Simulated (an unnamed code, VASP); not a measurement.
Hf: VASP beside the unnamed code

```
Hf
1.0
     0.00000    2.22000    2.08680
     2.22000    0.00000    2.08680
     2.22000    2.22000    0.00000
Hf
1
Cartesian
  0.0000 0.0000 0.0000
```

Change from the starting cell: strain -0.0600 x Voigt [0, 0, 1, 0, 0, 0], atoms carried along.

Alike in both runs: task single point; functional r2SCAN; k mesh 18 × 18 × 18; occupations gaussian, width 0.15 eV; no spin polarisation.

```csv
,VASP,unnamed code
version,VASP 6.6.1,unnamed code
potentials or method,"VASP PAW PBE potentials, release 64 (Hf_pv)","scalar-relativistic, plane waves, PAW"
plane-wave cutoff (eV),520,500
valence electrons in the cell,10,26
```

|  | VASP | unnamed code | unnamed code less VASP |
| --- | --- | --- | --- |
| gap on the k mesh at the Fermi level (eV) | none | none | - |
| pressure (GPa) | 9.7 | 10.2 | +0.46 |
| traceless stress, the component that is largest in VASP (GPa) | 2.11 | 2.10 | -0.013 |

VASP's potentials were made for PBE, not for r2SCAN. A gap of «none» marks a metal or a gap that the smearing closes. The functional is the same, so the differences come from potentials, cutoffs and numerics. VASP's potentials hold 10 valence electrons a cell and the unnamed code's 26, so a difference there can come from the potentials and not from the codes.

Neither program's run includes spin-orbit coupling.

Cost of the runs:

- unnamed code: 21 s of wall time on 1 thread of an Arm Neoverse V1, started by `dft run input.yaml --threads 1 --pin off --max-ram 2560MiB --backend cpu --events-out ev --progress --plain --runs-dir out`.

Each time is that of a single run on a host shared with other jobs, which can slow it. A run may also have computed things that aren't shown. The unnamed code was a development build. These times show the scale of the cost.
